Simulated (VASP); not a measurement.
Sb, 1 atom in the cell. It takes space group Fm-3m (No. 225, cubic). Conventional cell: a = 4.715 Å, b = 4.715 Å, c = 4.715 Å, α = 90.00°, β = 90.00°, γ = 90.00°. Sb (site symmetry m-3m) has 12 Sb at 3.33 Å within 4.4 Å. This isn't the form of Sb at room conditions, which is rhombohedral.

| Quantity | Value |
| --- | --- |
| Program | VASP 6.6.1 |
| Task | single point |
| Functional | PBEsol |
| Potentials or basis | VASP PAW PBE potentials, release 64 (Sb) |
| Cutoff | 500 eV |
| k mesh | 16 × 16 × 16 |
| Occupations | fermi-dirac, width 0.1 eV |
| Spin | no spin polarisation |
| Dipole correction | no |
| Further INCAR settings | ALGO = Normal; EDIFF = 1e-06; NBANDS = 8 |

Potentials or basis: VASP PAW PBE potentials, release 64 (Sb).

Run with:

```sh
$ cat potpaw_PBE.64/Sb/POTCAR > POTCAR
$ mpirun -np 1 vasp_std > vasp.out
```

Hardware: 1 thread of Intel Xeon 8481C, on a shared host.

Question: Estimate the wall time of this run.

Answer: Wall time 11 s on 1 thread of Intel Xeon 8481C, with other jobs on the host, peak memory 0.16 GiB. Counts: scf iterations 9, k points 145.
